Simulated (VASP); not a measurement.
Runs of VASP 6.6.1 on KF. The structure is that of space group Fm-3m (No. 225), or close to it. The cells are those of the table. 

```tsv
level	spin	cell	gap on the mesh (eV)	pressure (GPa)
revPBE	off	a = 3.810 Å, angles 60.0°, 2 atoms	6.35	2.6
RPBE	off	a = 3.814 Å, angles 60.0°, 2 atoms	6.35	3.0
PBEsol+D3(BJ)	off	a = 3.763 Å, angles 60.0°, 2 atoms	6.09	-1.7
PBE	non-collinear, zero start, SOC	a = 3.781 Å, angles 60.0°, 2 atoms	-	(b)
PBE+D4	off	a = 3.787 Å, angles 60.0°, 2 atoms	6.13	(a)
```

Alike in all rows: task single point; potentials or basis VASP PAW PBE potentials, release 64 (K_sv, F); k mesh 8 × 8 × 8; cutoff (eV) 600; smearing gaussian 0.05 eV.

Problem. Fill in the values left out.

Solution. (a) 0.6; (b) 1.3.

Caveats: the PAW data sets were made with another functional, which shifts forces and pressure a little (at least some runs).

A k mesh can miss the band edges.

Time and hardware: 5 timed runs behind this (inputs of 2 atoms) needed 15 to 80 s of wall time each (median 17 s), on one MPI rank of Intel Xeon Platinum 8488C (Sapphire Rapids). The hosts were shared with other jobs, which can slow a run.
